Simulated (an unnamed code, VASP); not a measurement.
**MgB2 in VASP and in the unnamed code**

```xyz
3
Lattice="3.0628 0.0000 0.0000 -1.5314 2.6524 0.0000 0.0000 0.0000 3.5209" Properties=species:S:1:pos:R:3 pbc="T T T"
Mg    0.0000    0.0000    0.0000
B     1.5314    0.8841    1.7604
B     0.0000    1.7683    1.7604
```

Alike in both runs: task single point; functional PBEsol; k mesh 6 × 6 × 6; occupations gaussian, width 0.1 eV; no spin polarisation.

|  | VASP | unnamed code |
| --- | --- | --- |
| version | VASP 6.6.1 | unnamed code |
| potentials or method | VASP PAW PBE potentials, release 64 (Mg_sv, B) | scalar-relativistic, plane waves, PAW |
| plane-wave cutoff (eV) | 840 | 420 |
| valence electrons in the cell | 16 | 16 |

```tsv
	VASP	unnamed code	unnamed code less VASP
gap on the k mesh at the Fermi level (eV)	none	none	-
pressure (GPa)	-0.3	-0.4	-0.11
traceless stress, the component that is largest in VASP (GPa)	-3.34	-3.30	+0.042
```

VASP's potentials were made for PBE, not for PBEsol, and the unnamed code warns of the same on its side. A gap of «none» marks a metal or a gap that the smearing closes. The functional is the same, so the differences come from potentials, cutoffs and numerics.

The k mesh is coarse, so the values compare programs but aren't converged.

Time and hardware:

|  | VASP | unnamed code |
| --- | --- | --- |
| wall time | not given | 0.57 s |
| run on | 1 core | 2 threads |
| processor | AMD EPYC 7R43 (Zen 3) | Intel Xeon Platinum 8375C (Ice Lake) |
| launch command | `mpirun -np 1 vasp_std > vasp.out` | `dft run input.yaml --threads 2 --pin off --max-ram 5120MiB --backend cpu --events-out ev --progress --plain --runs-dir out` |

Each run was timed once on a host shared with other jobs, which can slow it. A time includes anything else that the run computed. The unnamed code was a development build. These times show the scale of the cost.
